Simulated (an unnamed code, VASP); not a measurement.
# One calculation of Hg2Ru2O7, two programs

```
CELL_PARAMETERS angstrom
0.00000 5.10055 5.10055
5.10055 0.00000 5.10055
5.10055 5.10055 0.00000
ATOMIC_POSITIONS crystal
Hg 0.12500 0.12500 0.12500
Hg 0.62500 0.12500 0.12500
Hg 0.12500 0.12500 0.62500
Hg 0.12500 0.62500 0.12500
Ru 0.62500 0.62500 0.62500
Ru 0.12500 0.62500 0.62500
Ru 0.62500 0.62500 0.12500
Ru 0.62500 0.12500 0.62500
O 0.55843 0.94157 0.94157
O 0.69157 0.30843 0.69157
O 0.94157 0.55843 0.55843
O 0.30843 0.69157 0.30843
O 0.94157 0.55843 0.94157
O 0.69157 0.69157 0.30843
O 0.55843 0.94157 0.55843
O 0.30843 0.30843 0.69157
O 0.69157 0.30843 0.30843
O 0.94157 0.94157 0.55843
O 0.30843 0.69157 0.69157
O 0.55843 0.55843 0.94157
O 0.00000 0.00000 0.00000
O 0.25000 0.25000 0.25000
```

Alike in both runs: task electric field gradients; functional LDA; k mesh 6 × 6 × 6; occupations fermi-dirac, width 0.05 eV; collinear spin.

|  | VASP | unnamed code |
| --- | --- | --- |
| version | VASP 6.6.1 | unnamed code |
| potentials or method | VASP PAW LDA potentials, release 64 (Hg, Ru_pv, O) | plane-wave PAW, scalar-relativistic |
| plane-wave cutoff (eV) | 520 | 420 |
| valence electrons in the cell | 188 | 228 |

```tsv
	VASP	unnamed code	unnamed code less VASP
pressure (GPa)	-7.1	-8.3	-1.19
rms of the force components (eV/Å)	0.090	0.097	+0.0063
net moment per atom (μB)	0.00	0.00	0.000
size of Vzz on the site where it differs most (V/Å²)	291.0	164.6	-126.41
```

LDA's correlation is that of Perdew and Zunger in VASP and of Perdew and Wang (1992) in the unnamed code. Atom by atom the forces differ by 0.006 eV/Å (rms over components). VASP's potentials hold 188 valence electrons a cell and the unnamed code's 228, so a difference there can come from the potentials and not from the codes. The unnamed code's warnings: seeded moment not kept.

Neither program's run includes spin-orbit coupling.

Cost of the runs:

|  | VASP | unnamed code |
| --- | --- | --- |
| wall time | not given | 105 s |
| run on | 1 MPI rank | 2 threads |
| processor | Intel Xeon 8481C | Arm Neoverse V2 |
| GPUs | 1 NVIDIA H100 GPU | none |
| launch command | `mpirun -np 1 vasp_std > vasp.out` | `dft run input.yaml --threads 2 --pin off --max-ram 5120MiB --backend cpu --events-out ev --progress --plain --runs-dir out` |

Each time is that of a single run on a host shared with other jobs, which can slow it. A time includes anything else that the run computed. The unnamed code was a development build. These times show the scale of the cost.
